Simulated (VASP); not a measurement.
Wanted: the native input for a VASP 6.6.1 run.

- Task: single point
- Functional: r2SCAN
- Potentials or basis: VASP PAW PBE potentials, release 64 (Al)
- Cutoff: 520 eV
- k mesh: 20 × 20 × 20
- Occupations: methfessel-paxton, width 0.1 eV
- Spin: no spin polarisation
- Dipole correction: no
- Further INCAR settings: ALGO = Normal; EDIFF = 1e-06; NBANDS = 8

The system is Al.

```
CELL_PARAMETERS angstrom
0.00000 1.99562 1.99562
1.99562 0.00000 1.99562
1.99562 1.99562 0.00000
ATOMIC_POSITIONS crystal
Al 0.00000 0.00000 0.00000
```

These files were run (other wordings do the same):

POSCAR

```
Al
1.0
    0.0000000000      1.9956155489      1.9956155489
    1.9956155489      0.0000000000      1.9956155489
    1.9956155489      1.9956155489      0.0000000000
Al
1
Direct
    0.0000000000      0.0000000000      0.0000000000
```

INCAR.step1

```
SYSTEM = Al
  ALGO = Normal
  EDIFF = 1E-4
  ENCUT = 520
  GGA = PE
  ISMEAR = 1
  LASPH = .TRUE.
  LCHARG = .FALSE.
  LREAL = .FALSE.
  LWAVE = .TRUE.
  NBANDS = 8
  NELM = 60
  PREC = Accurate
  SIGMA = 0.1
```

INCAR.step2

```
SYSTEM = Al
  ALGO = Normal
  EDIFF = 1E-6
  ENCUT = 520
  ISIF = 2
  ISMEAR = 1
  ISTART = 1
  LASPH = .TRUE.
  LCHARG = .FALSE.
  LMIXTAU = .TRUE.
  LREAL = .FALSE.
  LWAVE = .FALSE.
  METAGGA = R2SCAN
  NBANDS = 8
  NELM = 60
  PREC = Accurate
  SIGMA = 0.1
```

KPOINTS

```
k-points
0
G
  20 20 20
  0 0 0
```

Potentials or basis: VASP PAW PBE potentials, release 64 (Al).

Launch:

```bash
$ cat potpaw_PBE.64/Al/POTCAR > POTCAR
$ cp INCAR.step1 INCAR
$ mpirun -np 1 vasp_std > vasp.out
$ cp INCAR.step2 INCAR
$ mpirun -np 1 vasp_std > vasp.out
```

Results of the run:

```yaml
Pressure: -0.3 GPa
Band_gap_on_the_k_mesh: zero (an odd number of electrons rules out a gap without spin polarisation)
```

Caveat: the PAW data sets were made with another functional, which shifts forces and pressure a little.

It took 80 s on 1 thread of AMD EPYC 9R45 (Zen 5), on a shared host, peak memory 0.12 GiB.
